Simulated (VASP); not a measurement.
Here is a VASP 6.6.1 calculation.

File INCAR:

```
SYSTEM = Te2W
PREC = Accurate ; ENCUT = 400
EDIFF = 1E-6 ; ISMEAR = 0
SIGMA = 0.02 ; LREAL = .False.
LASPH = .True. ; NELM = 120
ALGO = Normal ; ISIF = 2
LWAVE = .False. ; LCHARG = .False.
LDIPOL = .True. ; IDIPOL = 3
DIPOL = 0.5 0.5 0.500 ; GGA = PE
IVDW = 12 ; NBANDS = 20
GGA_COMPAT = .False. ; NELMDL = -8
```

KPOINTS

```
Automatic mesh
0
Gamma
  9 9 1
  0 0 0
```

File POSCAR:

```
Te2W
1.0
    3.3930000000      0.0000000000      0.0000000000
   -1.6965000000      2.9384241951      0.0000000000
    0.0000000000      0.0000000000     32.0000000000
W Te
1 2
Direct
    0.0000000000      0.0000000000      0.5000000000
    0.3333333333      0.6666666667      0.5545312500
    0.3333333333      0.6666666667      0.4454687500
```

Potentials or basis: VASP PAW PBE potentials, release 64 (W_sv, Te).

Run with:

```console
$ cat potpaw_PBE.64/W_sv/POTCAR potpaw_PBE.64/Te/POTCAR > POTCAR
$ mpirun -np 1 vasp_std > vasp.out
```

(1) What does it give for the band gap on the k mesh?

(2) Estimate the dispersion energy per atom.

## Answers

(1) 1.35 eV.

(2) -0.424 eV.

Caveat: spin-orbit coupling is left out, which moves the levels of the heavy elements.

Run time: the PBE+D3(BJ) single point behind this (3 atoms in its input) took 92 s of wall time on one MPI rank of Intel Xeon 8481C. The host was shared with other jobs.
